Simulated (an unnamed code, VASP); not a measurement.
# Two plane-wave programs on C

INCAR

```
SYSTEM = C
PREC     = Accurate       ! precision mode
ENCUT    = 520            ! plane-wave cutoff, eV
EDIFF    = 1E-6           ! SCF threshold, eV
ISMEAR   = 0              ! smearing method
SIGMA    = 0.05           ! smearing width, eV
LREAL    = .False.        ! projectors in reciprocal space
LASPH    = .True.         ! aspherical terms in the spheres
NELM     = 80             ! most SCF steps
ALGO     = Normal         ! electronic algorithm
ISIF     = 2              ! what is computed and relaxed
LWAVE    = .False.        ! write WAVECAR
LCHARG   = .False.        ! write CHGCAR
GGA      = PE             ! functional
IVDW     = 12             ! dispersion correction
NBANDS   = 11             ! bands
```

Contents of KPOINTS:

```
Automatic mesh
0
Gamma
  15 15 15
  0 0 0
```

File POSCAR:

```
C
1.0
    1.2324809262      0.7115731945      3.3609366220
   -1.2324809262      0.7115731945      3.3609366220
    0.0000000000     -1.4231463891      3.3609366220
C
2
Direct
    0.1700642025      0.1700642025      0.1384441243
    0.8299357975      0.8299357975      0.8615558757
```

Input for the unnamed code:

```yaml
crystal:
  lattice:
    - [1.2324809262, 0.7115731945, 3.360936622]
    - [-1.2324809262, 0.7115731945, 3.360936622]
    - [0.0, -1.4231463891, 3.360936622]
  atoms:
    - { symbol: C, position: [0.1700642025, 0.1700642025, 0.1384441243] }
    - { symbol: C, position: [0.8299357975, 0.8299357975, 0.8615558757] }
basis:
  ecutwfc: 520.0
kpoints:
  mp_grid: { grid: [15, 15, 15] }
hamiltonian:
  xc: pbe
  pseudopotentials: { kind: paw, paw: { folder: soft_1 } }
  dispersion: d3bj
scf:
  occupations: { method: gaussian, width: 0.05 }
output:
  forces: true
  stress: true
  eigenvalues: true
```

Change from the starting cell: mode 4 frozen in at -0.071 Å and mode 6 at +0.045 Å (largest displacements).

Alike in both runs: task single point; functional PBE; dispersion D3(BJ); k mesh 15 × 15 × 15; occupations gaussian, width 0.05 eV; no spin polarisation.

```csv
,VASP,unnamed code
version,VASP 6.6.1,unnamed code
potentials or method,"VASP PAW PBE potentials, release 64 (C)","scalar-relativistic, plane waves, PAW"
plane-wave cutoff (eV),520,520
valence electrons in the cell,8,8
```

|  | VASP | unnamed code | unnamed code less VASP |
| --- | --- | --- | --- |
| gap on the k mesh at the Fermi level (eV) | 0.19 | 0.19 | 0.000 |
| least direct gap on the mesh (eV) | 0.22 | 0.22 | +0.001 |
| pressure (GPa) | 2.4 | 2.0 | -0.39 |
| traceless stress, the component that is largest in VASP (GPa) | 10.58 | 10.17 | -0.414 |
| rms of the force components (eV/Å) | 2.716 | 2.713 | -0.0026 |

Atom by atom the forces differ by 0.007 eV/Å (rms over components).

Run times:

|  | unnamed code | VASP |
| --- | --- | --- |
| wall time | 4.8 s | not given |
| run on | 1 thread | 1 core |
| processor | AMD EPYC 9R45 (Zen 5) | Intel Xeon Platinum 8488C (Sapphire Rapids) |
| launch command | `dft run input.yaml --threads 1 --pin off --max-ram 2048MiB --backend cpu --events-out ev --progress --plain --runs-dir out` | `mpirun -np 1 vasp_std > vasp.out` |

Each run was timed once on a shared host, so it is rough. A time includes anything else that the run computed. The unnamed code was a development build.
